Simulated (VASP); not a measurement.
The system is Al2Cu.

```
CELL_PARAMETERS angstrom
-3.03350 3.03350 2.43850
3.03350 -3.03350 2.43850
3.03350 3.03350 -2.43850
ATOMIC_POSITIONS crystal
Al 0.15810 0.65810 0.81620
Al 0.65810 0.84190 0.50000
Al 0.84190 0.34190 0.18380
Al 0.34190 0.15810 0.50000
Cu 0.75000 0.75000 0.00000
Cu 0.25000 0.25000 0.00000
```

```yaml
Program: VASP 6.6.1
Task: relaxation of cell and atoms
Functional: LDA
Potentials_or_basis: VASP PAW LDA potentials, release 64 (Al, Cu)
Cutoff: 600 eV
k_mesh: 10 × 10 × 10
Occupations: gaussian, width 0.1 eV
Spin: no spin polarisation
```

At the start: pressure -6.0 GPa; volume 14.96 Å³/atom.

How do energy, volume and symmetry change on relaxing?

Over 6 steps the energy falls by 18.5 meV/atom and the volume is 14.08 Å³/atom (-5.9 %); space group I4/mcm (No. 140, to 0.1 Å) before and after.

Step by step:
| step | energy change (eV) | largest force (eV/Å) | pressure (GPa) | volume (Å³) |
| --- | --- | --- | --- | --- |
| 1 | 0.0000 | 0.1270 | -5.96 | 89.76 |
| 2 | -0.0975 | 0.0281 | 2.44 | 82.72 |
| 3 | -0.1100 | 0.0568 | 0.12 | 84.35 |
| 4 | -0.1100 | 0.0576 | -0.03 | 84.45 |
| 5 | -0.1106 | 0.0382 | -0.03 | 84.47 |
| 6 | -0.1111 | 0.0037 | -0.01 | 84.50 |

Final structure:
```
Al Cu
1.0
    -2.97020    2.97020    2.39459
     2.97020   -2.97020    2.39459
     2.97020    2.97020   -2.39459
Al Cu
4 2
Direct
  0.15962 0.65962 0.81925
  0.65962 0.84038 0.50000
  0.84038 0.34038 0.18075
  0.34038 0.15962 0.50000
  0.75000 0.75000 0.00000
  0.25000 0.25000 0.00000
```

The LDA cell relaxation behind this (6 atoms in its input) took 20 min of wall time on one MPI rank of Intel Xeon Platinum 8488C (Sapphire Rapids). The command was `mpirun -np 1 vasp_std > vasp.out`. The host was shared with other jobs, which can slow a run.
